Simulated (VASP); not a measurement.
Runs of VASP 6.6.1 on Cd. The structure is that of space group Fd-3m (No. 227), or close to it. The cells are those of the table. This isn't the form of Cd at room conditions, which is hcp.

```tsv
task	cell	cutoff (eV)	gap on the mesh (eV)	pressure (GPa)
relaxation of cell and atoms	relaxed from a = 4.352 Å, angles 60.0°, 2 atoms	600	none	0.0
single point	a = 5.070 Å, angles 60.0°, 2 atoms	520	none	(a)
single point	a = 5.196 Å, angles 60.0°, 2 atoms	520	none	-0.5
single point	a = 4.936 Å, angles 60.0°, 2 atoms	520	none	0.3
single point	a = 5.004 Å, angles 60.0°, 2 atoms	520	none	0.0
single point	a = 4.867 Å, angles 60.0°, 2 atoms	520	none	(b)
single point	a = 4.795 Å, angles 60.0°, 2 atoms	520	none	1.2
single point	a = 5.134 Å, angles 60.0°, 2 atoms	520	none	-0.4
```

Alike in all rows: level BLYP; potentials or basis VASP PAW PBE potentials, release 64 (Cd); no spin polarisation; k mesh 9 × 9 × 9; smearing fermi-dirac 0.1 eV.

Question: Fill in the values left out.

Answer: (a) -0.2; (b) 0.7.

Caveats: the PAW data sets were made with another functional, which shifts forces and pressure a little.

A k mesh can miss the band edges, and the runs leave out spin-orbit coupling on Cd.

A gap of «none» marks levels without a gap at the run's occupations.

Wall times with 2 atoms in the input: BLYP single point (7 runs), 19 to 79 s each on one MPI rank of Intel Xeon 8481C; BLYP cell relaxation, 92 s on one MPI rank of Intel Xeon 6975P-C (Granite Rapids). Launch command: `mpirun -np 1 vasp_std > vasp.out`. This isn't a like-for-like benchmark. The hosts were shared with other jobs, which can slow a run.
